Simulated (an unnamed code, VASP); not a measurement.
**One calculation of SnTe, two programs**

INCAR

```
  ALGO = Normal
  EDIFF = 1E-6
  ENCUT = 500
  GGA = PS
  GGA_COMPAT = F
  ISIF = 2
  ISMEAR = 0
  LASPH = T
  LCHARG = F
  LREAL = F
  LWAVE = F
  NBANDS = 17
  NELM = 120
  PREC = Accurate
  SIGMA = 0.03
```

The input KPOINTS:

```
k-points
0
Gamma
  10 10 10
```

File POSCAR:

```
SnTe
1.0
    0.0000000000      3.1565000000      3.3143250000
    3.1565000000      0.0000000000      3.3143250000
    3.1565000000      3.1565000000      0.0000000000
Sn Te
1 1
Direct
    0.0000000000      0.0000000000      0.0000000000
    0.5000000000      0.5000000000      0.5000000000
```

Input for the unnamed code:

```yaml
crystal:
  lattice:
    - [0.0, 3.1565, 3.314325]
    - [3.1565, 0.0, 3.314325]
    - [3.1565, 3.1565, 0.0]
  atoms:
    - { symbol: Sn, position: [0.0, 0.0, 0.0] }
    - { symbol: Te, position: [0.5, 0.5, 0.5] }
basis:
  ecutwfc: 420
kpoints:
  mp_grid: { grid: [10, 10, 10] }
hamiltonian:
  xc: pbesol
scf:
  occupations: { method: gaussian, width: 0.03 }
output:
  forces: true
  stress: true
  eigenvalues: true
```

Change from the starting cell: strain +0.000 along x and y, +0.050 along z, atoms carried along.

Alike in both runs: task single point; functional PBEsol; k mesh 10 × 10 × 10; occupations gaussian, width 0.03 eV; no spin polarisation.

|  | VASP | unnamed code |
| --- | --- | --- |
| version | VASP 6.6.1 | unnamed code |
| potentials or method | VASP PAW PBE potentials, release 64 (Sn_d, Te) | scalar-relativistic, plane waves, PAW |
| plane-wave cutoff (eV) | 500 | 420 |
| valence electrons in the cell | 20 | 30 |

The unnamed code gave:

```
gap on the k mesh at the Fermi level (eV)                     : 0.09
least direct gap on the mesh (eV)                             : 0.09
pressure (GPa)                                                : -2.2
traceless stress, the component that is largest in VASP (GPa) : -3.01
```

Question: Estimate VASP's values.

Answer: gap on the k mesh at the Fermi level (eV): 0.10; least direct gap on the mesh (eV): 0.10; pressure (GPa): -2.3; traceless stress, the component that is largest in VASP (GPa): -3.02.

VASP's potentials were made for PBE, not for PBEsol. VASP's potentials hold 20 valence electrons a cell and the unnamed code's 30, so a difference there can come from the potentials and not from the codes.

Neither program's run includes spin-orbit coupling.

How long it took:

- unnamed code: 6 s of wall time on 1 thread of an Arm Neoverse V2, started by `dft run input.yaml --threads 1 --pin off --max-ram 2560MiB --backend cpu --events-out ev --progress --plain --runs-dir out`.

Each time is that of a single run on a host shared with other jobs, which can slow it. A time includes anything else that the run computed. The unnamed code was a development build. These times show the scale of the cost.
